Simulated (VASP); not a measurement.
# SbH (P-3m1) in VASP: a series of runs

Runs on SbH. Level: PBE. Tasks: single point.

Program: VASP 6.6.1. These are calculated values, not measurements. Logs are shortened: lines on timing, memory, paths and dates and some standing lists are left out, and cuts for length are marked.

### Step 1. The cell of the first run

Symmetry: P-3m1, No. 164, trigonal system. The conventional cell has a = 5.274 Å, b = 5.274 Å, c = 5.156 Å, α = 90.00°, β = 90.00°, γ = 120.00°. Within 2.3 Å of Sb (site symmetry 3m) lie 1 H at 1.73 Å. Within 2.3 Å of H (site symmetry 3m) lie 1 Sb at 1.73 Å.

### Step 2. Single point, PBE

INCAR

```
ALGO = Normal
EDIFF = 1E-6
ENCUT = 500
GGA = PE
GGA_COMPAT = False
ISIF = 2
ISMEAR = -1
LASPH = True
LCHARG = True
LELF = True
LREAL = False
LVHAR = True
LWAVE = False
NBANDS = 14
NELM = 120
PREC = Accurate
SIGMA = 0.1
```

KPOINTS

```
k-points
0
Gamma
  5 5 3
```

POSCAR

```
SbH
1.0
    5.2739694491      0.0000000000      0.0000000000
   -2.6369847245      4.5673915217      0.0000000000
    0.0000000000      0.0000000000      5.1558030762
Sb H
2 2
Direct
    0.3333333333      0.6666666667     -0.0077628111
    0.6666666667      0.3333333333      1.0077628111
    0.3333333333      0.6666666667      0.3273486950
    0.6666666667      0.3333333333      0.6726513050
```

Potentials or basis: VASP PAW PBE potentials, release 64 (Sb, H).

Launch:

```console
cat potpaw_PBE.64/Sb/POTCAR potpaw_PBE.64/H/POTCAR > POTCAR
mpirun -np 1 vasp_std > vasp.out
```

OUTCAR:

```text
EDIFF = 1E-6
   ENCUT = 500
   GGA = PE
   ISIF = 2
   ISMEAR = -1
   LASPH = True
   LREAL = False
   NELM = 120
   PREC = Accurate

 ion  position               nearest neighbor table
   1  0.333  0.667  0.992-   3 1.73   2 3.05   2 3.05   2 3.05
   2  0.667  0.333  0.008-   4 1.73   1 3.05   1 3.05   1 3.05
   3  0.333  0.667  0.327-   1 1.73
   4  0.667  0.333  0.673-   2 1.73

  LATTYP: Found a hexagonal cell.
 ALAT       =     5.2739694491
 C/A-ratio  =     0.9775944146

  Lattice vectors:

 A1 = (   5.2739694491,   0.0000000000,   0.0000000000)
 A2 = (  -2.6369847245,   4.5673915217,   0.0000000000)
 A3 = (   0.0000000000,   0.0000000000,   5.1558030762)

Analysis of symmetry for initial positions (statically):
=====================================================================
 Subroutine PRICEL returns:
 Original cell was already a primitive cell.

 Routine SETGRP: Setting up the symmetry group for a
 hexagonal supercell.

 Subroutine GETGRP returns: Found 12 space group operations
 (whereof 12 operations were pure point group operations)
 out of a pool of 24 trial point group operations.

The static configuration has the point symmetry D_3d.

Analysis of symmetry for dynamics (positions and initial velocities):
=====================================================================
 Subroutine PRICEL returns:
 Original cell was already a primitive cell.

 Routine SETGRP: Setting up the symmetry group for a
 hexagonal supercell.

 Subroutine GETGRP returns: Found 12 space group operations
 (whereof 12 operations were pure point group operations)
 out of a pool of 24 trial point group operations.

The dynamic configuration has the point symmetry D_3d.

 Subroutine INISYM returns: Found 12 space group operations
 (whereof 12 operations are pure point group operations),
 and found     1 'primitive' translations

----------------------------------------------------------------------------------------

                                     Primitive cell

  volume of cell :     124.1944

  direct lattice vectors                    reciprocal lattice vectors
     5.273969449  0.000000000  0.000000000     0.189610503  0.109471675  0.000000000
    -2.636984724  4.567391522  0.000000000     0.000000000  0.218943350  0.000000000
     0.000000000  0.000000000  5.155803076     0.000000000  0.000000000  0.193956205

  length of vectors
     5.273969449  5.273969449  5.155803076     0.218943350  0.218943350  0.193956205

  position of ions in fractional coordinates (direct lattice)
     0.333333333  0.666666667  0.992237189
     0.666666667  0.333333333  0.007762811
     0.333333333  0.666666667  0.327348695
     0.666666667  0.333333333  0.672651305

  ion indices of the primitive-cell ions
   primitive index   ion index
                 1           1
                 2           2
                 3           3
                 4           4

----------------------------------------------------------------------------------------

 KPOINTS: k-points

Automatic generation of k-mesh.
 Grid dimensions read from file:
 generate k-points for:    5    5    3

 Generating k-lattice:

  Cartesian coordinates                     Fractional coordinates (reciprocal lattice)
     0.037922101  0.021894335  0.000000000     0.200000000  0.000000000  0.000000000
     0.000000000  0.043788670  0.000000000     0.000000000  0.200000000  0.000000000
     0.000000000  0.000000000  0.064652068     0.000000000  0.000000000  0.333333333

  Length of vectors
     0.043788670  0.043788670  0.064652068

  Shift w.r.t. Gamma in fractional coordinates (k-lattice)
     0.000000000  0.000000000  0.000000000

 Subroutine IBZKPT returns following result:
 ===========================================

 Found     12 irreducible k-points:

 Following reciprocal coordinates:
            Coordinates               Weight
  0.000000  0.000000  0.000000      1.000000
  0.200000 -0.000000  0.000000      6.000000
  0.400000 -0.000000  0.000000      6.000000
  0.200000  0.200000  0.000000      6.000000
  0.400000  0.200000  0.000000      6.000000
  0.000000  0.000000  0.333333      2.000000
  0.200000 -0.000000  0.333333      6.000000
  0.000000  0.200000  0.333333      6.000000
  0.400000 -0.000000  0.333333      6.000000
  0.000000  0.400000  0.333333      6.000000
  0.200000  0.200000  0.333333     12.000000
  0.400000  0.200000  0.333333     12.000000
   k-points           NKPTS =     12   k-points in BZ     NKDIM =     12   number of bands    NBANDS=     14
   number of dos      NEDOS =    301   number of ions     NIONS =      4
   total plane-waves  NPLWV =  64000
   dimension x,y,z NGX =    40 NGY =   40 NGZ =   40
   dimension x,y,z NGXF=    80 NGYF=   80 NGZF=   80
   ions per type =               2   2
   NGX,Y,Z   is equivalent  to a cutoff of  12.61, 12.61, 12.90 a.u.
   NGXF,Y,Z  is equivalent  to a cutoff of  25.22, 25.22, 25.80 a.u.
 SYSTEM =  unknown system
   PREC   = accura    normal or accurate (medium, high low for compatibility)
   ISTART =      0    job   : 0-new  1-cont  2-samecut
   ICHARG =      2    charge: 1-file 2-atom 10-const
   ISPIN  =      1    spin polarized calculation?
   LNONCOLLINEAR =      F non collinear calculations
   LSORBIT =      F    spin-orbit coupling
   LASPH  =      T    aspherical Exc in radial PAW
   ENCUT  =  500.0 eV  36.75 Ry    6.06 a.u.   9.62  9.62  9.40*2*pi/ulx,y,z
   NELM   =    120;   NELMIN=  2; NELMDL= -5     # of ELM steps
   EDIFF  = 0.1E-05   stopping-criterion for ELM
   LREAL  =      F    real-space projection
   EDIFFG = 0.1E-04   stopping-criterion for IOM
   NSW    =      0    number of steps for IOM
   IBRION =     -1    ionic relax: 0-MD 1-quasi-New 2-CG
   NFREE  =      0    steps in history (QN), initial steepest desc. (CG)
   ISIF   =      2    stress and relaxation
   ISYM   =      2    0-nonsym 1-usesym 2-fastsym
   POTIM  = 0.5000    time-step for ionic-motion
   TEBEG  =    0.0;   TEEND  =   0.0 temperature during run
   PSTRESS=    0.0 pullay stress
   NELECT =      12.0000    total number of electrons
   NUPDOWN=      -1.0000    fix difference up-down
   EMIN   =  10.00;   EMAX   =-10.00  energy-range for DOS
   EFERMI =   0.00;   METHOD = LEGACY
   ISMEAR =    -1;   SIGMA  =   0.10  broadening in eV -4-tet -1-fermi 0-gaus
   EFERMI_NEDOS =   21; number of points for ismear=-14 and -15
   IALGO  =     38    algorithm
   IMIX   =      4    mixing-type and parameters
     AMIX     =   0.40;   BMIX     =  1.00
     AMIX_MAG =   1.60;   BMIX_MAG =  1.00
  volume/ion in A,a.u.               =      31.05       209.53
  Fermi-wavevector in a.u.,A,eV,Ry     =   0.751221  1.419602  7.678221  0.564333
  Thomas-Fermi vector in A             =   1.848153
   LORBIT       =      0    0 simple, 1 ext, 2 COOP (PROOUT), +10 PAW based schemes
   GGA     = PE    functional components
   LHFCALC =     F    Hartree Fock is set to
   AEXX    =    0.0000 exact exchange contribution
   IVDW    =     0    specifies the selected vdW correction
   LEPSILON=     F    determine dielectric tensor
   LRPA    =     F    only Hartree local field effects (RPA)
 non-spin polarized calculation
  energy-cutoff  :      500.00
  volume of cell :      124.19
 maximum number of plane-waves:      3169
 NGX is ok and might be reduce to    40

 number of electron      12.0000000 magnetization

 Free energy of the ion-electron system (eV)
  ---------------------------------------------------
  ext. energy  EPLUGINS =         0.00000000
  ---------------------------------------------------
  free energy    TOTEN  =       -14.13287865 eV

  energy without entropy =      -14.13239326  energy(sigma->0) =      -14.13263596

 E-fermi :   1.9289     XC(G=0):  -6.5969

 val. band max:        1.1921977558   @ k =   0.4000   0.2000   0.3333
 cond. band min:       2.6591228486   @ k =   0.0000   0.0000   0.0000
 fundamental gap:      1.4669250929
 Fermi energy:         1.9289454311

 k-point     1 :       0.0000    0.0000    0.0000
  band No.  band energies     occupation
      1      -9.5521      2.00000
      2      -5.9612      2.00000
      3      -1.8715      2.00000
      4      -1.0599      2.00000
      5      -0.9536      2.00000
      6      -0.9536      2.00000
      7       2.6591      0.00135
      8       2.6591      0.00135
      9       3.5223      0.00000
     10       5.1742      0.00000
     11       6.2995      0.00000
     12       8.9097      0.00000
     13       8.9097      0.00000
     14      10.3783      0.00000

 k-point     2 :       0.2000   -0.0000    0.0000
  band No.  band energies     occupation
      1      -9.3470      2.00000
      2      -6.4586      2.00000
      3      -2.0483      2.00000
      4      -1.2287      2.00000
      5      -1.1546      2.00000
      6      -0.2972      2.00000
      7       2.7034      0.00087
      8       3.4017      0.00000
      9       3.5240      0.00000
     10       4.9057      0.00000
     11       7.2091      0.00000
     12       8.5555      0.00000
     13       8.7932      0.00000
     14       9.8774      0.00000
[... 139 lines left out ...]
      1      -8.8709      2.00000
      2      -7.0822      2.00000
      3      -2.7418      2.00000
      4      -1.8533      2.00000
      5      -1.6480      2.00000
      6       0.6242      2.00000
      7       2.8230      0.00026
      8       4.9518      0.00000
      9       5.3984      0.00000
     10       5.6690      0.00000
     11       6.5243      0.00000
     12       7.7821      0.00000
     13       8.1338      0.00000
     14       8.7543      0.00000

 k-point    12 :       0.4000    0.2000    0.3333
  band No.  band energies     occupation
      1      -8.3875      2.00000
      2      -7.7341      2.00000
      3      -2.5183      2.00000
      4      -2.1462      2.00000
      5      -1.9585      2.00000
      6       1.1922      1.99874
      7       3.0865      0.00002
      8       5.1635      0.00000
      9       5.7784      0.00000
     10       5.9735      0.00000
     11       6.3378      0.00000
     12       6.7768      0.00000
     13       7.9940      0.00000
     14       9.4831      0.00000

------------------------ aborting loop because EDIFF is reached ----------------------------------------

  FORCE on cell =-STRESS in cart. coord.  units (eV):
  Direction    XX          YY          ZZ          XY          YZ          ZX
  --------------------------------------------------------------------------------------
  -------------------------------------------------------------------------------------
  Total       -0.0287812     -0.0287812      0.3056268     -0.0000000      0.0000000     -0.0000000
  in kB       -0.3712930     -0.3712930      3.9427556     -0.0000000      0.0000000     -0.0000000
  external PRESSURE =       1.0667232 kB  Pullay stress =       0.0000000 kB

 VOLUME and BASIS-vectors are now :
 -----------------------------------------------------------------------------
  energy-cutoff  :      500.00
  volume of cell :      124.19
      direct lattice vectors                 reciprocal lattice vectors
     5.273969449  0.000000000  0.000000000     0.189610503  0.109471675  0.000000000
    -2.636984724  4.567391522  0.000000000     0.000000000  0.218943350  0.000000000
     0.000000000  0.000000000  5.155803076     0.000000000  0.000000000  0.193956205

 POSITION                                       TOTAL-FORCE (eV/Angst)
 -----------------------------------------------------------------------------------
     -0.00000      3.04493      5.11578         0.000000      0.000000     -0.110667
      2.63698      1.52246      0.04002        -0.000000      0.000000      0.110667
     -0.00000      3.04493      1.68775        -0.000000     -0.000000      0.097422
      2.63698      1.52246      3.46806         0.000000      0.000000     -0.097422
 -----------------------------------------------------------------------------------
    total drift:                                0.000000     -0.000000     -0.000000

  FREE ENERGIE OF THE ION-ELECTRON SYSTEM (eV)
  ---------------------------------------------------
  free  energy   TOTEN  =       -14.1328786548 eV

  energy  without entropy=      -14.1323932596  energy(sigma->0) =      -14.13263596
```

Wall time 15 s (1 thread of Intel Xeon (Emerald Rapids), shared host); peak memory 0.23 GiB.

Results:

```
Free energy            : -14.1329 eV
Pressure               : 0.1 GPa
Largest force          : 0.111 eV/Å
Band gap on the k mesh : 1.47 eV (least direct gap 1.83 eV)
```

Forces on the atoms (eV/Å):
```
Sb   0.000  0.000 -0.111
Sb   0.000  0.000  0.111
H    0.000  0.000  0.097
H    0.000  0.000 -0.097
```

Stress tensor (GPa, compression positive):
```
-0.04  0.00  0.00
 0.00 -0.04  0.00
 0.00  0.00  0.39
```

Levels at points of the mesh, in eV from the valence-band top:
| k point | band 3 | band 4 | band 5 | band 6 | band 7 | band 8 | band 9 | band 10 |
| --- | --- | --- | --- | --- | --- | --- | --- | --- |
| (0.00, 0.00, 0.00) | -3.06 | -2.25 | -2.15 | -2.15 | 1.47 | 1.47 | 2.33 | 3.98 |

Caveat: spin-orbit coupling is left out, which moves the levels of the heavy elements. A k mesh can miss the band edges.

### Step 3. Single point, PBE, non-collinear spin, zero start, spin-orbit coupling

This run uses another cell than the first one, of 31.13 Å³/atom.

INCAR

```
SYSTEM = SbH
PREC = Accurate
ENCUT = 500
EDIFF = 1E-6
ISMEAR = -1
SIGMA = 0.1
LREAL = .FALSE.
LASPH = .TRUE.
NELM = 200
ALGO = Normal
ISIF = 2
LWAVE = .FALSE.
LCHARG = .FALSE.
MAGMOM = 0 0 0 0 0 0 0 0 0 0 0 0
LORBIT = 11
LSORBIT = .TRUE.
GGA_COMPAT = .FALSE.
LORBMOM = .TRUE.
GGA = PE
NBANDS = 26
```

KPOINTS

```
regular mesh
0
G
  5 5 3
  0 0 0
```

POSCAR

```
SbH
1.0
    5.2750851012      0.0000000000      0.0000000000
   -2.6375425506      4.5683577048      0.0000000000
    0.0000000000      0.0000000000      5.1667132878
Sb H
2 2
Direct
    0.3333333333      0.6666666667     -0.0076632929
    0.6666666667      0.3333333333      1.0076632929
    0.3333333333      0.6666666667      0.3266727188
    0.6666666667      0.3333333333      0.6733272812
```

Potentials or basis: VASP PAW PBE potentials, release 64 (Sb, H).

Launch:

```console
cat potpaw_PBE.64/Sb/POTCAR potpaw_PBE.64/H/POTCAR > POTCAR
mpirun -np 1 vasp_ncl > vasp.out
```

OUTCAR:

```text
SYSTEM = SbH
   PREC = Accurate
   ENCUT = 500
   EDIFF = 1E-6
   ISMEAR = -1
   LREAL = .FALSE.
   LASPH = .TRUE.
   NELM = 200
   ISIF = 2
   LORBIT = 11
   LSORBIT = .TRUE.
   GGA = PE

 ion  position               nearest neighbor table
   1  0.333  0.667  0.992-   3 1.73   2 3.05   2 3.05   2 3.05
   2  0.667  0.333  0.008-   4 1.73   1 3.05   1 3.05   1 3.05
   3  0.333  0.667  0.327-   1 1.73
   4  0.667  0.333  0.673-   2 1.73

  LATTYP: Found a hexagonal cell.
 ALAT       =     5.2750851012
 C/A-ratio  =     0.9794559118

  Lattice vectors:

 A1 = (   5.2750851012,   0.0000000000,   0.0000000000)
 A2 = (  -2.6375425506,   4.5683577048,   0.0000000000)
 A3 = (   0.0000000000,   0.0000000000,   5.1667132878)

Analysis of symmetry for initial positions (statically):
=====================================================================
 Subroutine PRICEL returns:
 Original cell was already a primitive cell.

 Routine SETGRP: Setting up the symmetry group for a
 hexagonal supercell.

 Subroutine GETGRP returns: Found 12 space group operations
 (whereof 12 operations were pure point group operations)
 out of a pool of 24 trial point group operations.

The static configuration has the point symmetry D_3d.

[... 584 lines left out ...]
     0.0000000     0.0000000     0.0000000     0.0000000     0.0000000     0.0000000     0.0000000
     0.0000000     0.0000000     0.0000000     0.0000000     0.0000000     0.0000000     0.0000000
     0.0000000     0.0000000     0.0000000     0.0000000     0.0000000     0.0000000     0.0000000
[... 49 lines left out ...]
 l=   2
     0.0000000     0.0000000     0.0000000     0.0000000     0.0000000
     0.0000000     0.0000000     0.0000000     0.0000000     0.0000000
     0.0000000     0.0000000     0.0000000     0.0000000     0.0000000
     0.0000000     0.0000000     0.0000000     0.0000000     0.0000000
     0.0000000     0.0000000     0.0000000     0.0000000     0.0000000
 l=   3
     0.0000000     0.0000000     0.0000000     0.0000000     0.0000000     0.0000000     0.0000000
     0.0000000     0.0000000     0.0000000     0.0000000     0.0000000     0.0000000     0.0000000
     0.0000000     0.0000000     0.0000000     0.0000000     0.0000000     0.0000000     0.0000000
     0.0000000     0.0000000     0.0000000     0.0000000     0.0000000     0.0000000     0.0000000
     0.0000000     0.0000000     0.0000000     0.0000000     0.0000000     0.0000000     0.0000000
     0.0000000     0.0000000     0.0000000     0.0000000     0.0000000     0.0000000     0.0000000
     0.0000000     0.0000000     0.0000000     0.0000000     0.0000000     0.0000000     0.0000000

 total charge

# of ion       s       p       d       tot
------------------------------------------
    1        1.207   1.183   0.033   2.423
    2        1.207   1.183   0.033   2.423
    3        0.520   0.010   0.000   0.530
    4        0.520   0.010   0.000   0.530
--------------------------------------------------
tot          3.453   2.386   0.067   5.906

 magnetization (x)

# of ion       s       p       d       tot
------------------------------------------
    1       -0.000   0.000   0.000   0.000
    2       -0.000   0.000   0.000   0.000
    3       -0.000  -0.000   0.000  -0.000
    4       -0.000  -0.000   0.000  -0.000
--------------------------------------------------
tot         -0.000   0.000   0.000   0.000

 magnetization (y)

# of ion       s       p       d       tot
------------------------------------------
    1        0.000  -0.000   0.000  -0.000
    2        0.000  -0.000   0.000  -0.000
    3        0.000   0.000   0.000   0.000
    4        0.000   0.000   0.000   0.000
--------------------------------------------------
tot          0.000  -0.000   0.000  -0.000

 magnetization (z)

# of ion       s       p       d       tot
------------------------------------------
    1        0.000   0.000   0.000   0.000
    2        0.000   0.000   0.000   0.000
    3        0.000   0.000   0.000   0.000
    4        0.000   0.000   0.000   0.000
--------------------------------------------------
tot          0.000   0.000   0.000   0.000
```

stdout:

```text
POSCAR found type information on POSCAR SbH
 POSCAR found :  2 types and       4 ions
 scaLAPACK will be used
 LDA part: xc-table for (Slater+PW92), standard interpolation
 POSCAR, INCAR and KPOINTS ok, starting setup
 FFT: planning ... GRIDC
 FFT: planning ... GRID_SOFT
 FFT: planning ... GRID
 WAVECAR not read
 entering main loop
```

Wall time 82 s (1 thread of Intel Xeon 8481C, shared host); peak memory 0.5 GiB.

What came out:

- Free energy: -14.2615 eV
- Pressure: 0.1 GPa
- Largest force: 0.121 eV/Å
- Net moment: 0.00 μB per cell
- Valence electrons inside the program's atomic spheres: Sb 2.42; H 0.53

Forces in eV/Å, atoms in the order of the input:
```
Sb   0.000  0.000 -0.121
Sb   0.000  0.000  0.121
H    0.000  0.000  0.106
H    0.000  0.000 -0.106
```

Moments on the atoms (μB; x, y, z):
```
Sb  0.00 0.00 0.00
Sb  0.00 0.00 0.00
H   0.00 0.00 0.00
H   0.00 0.00 0.00
```

Caveat: the k points lie up to 0.41 Å⁻¹ apart.
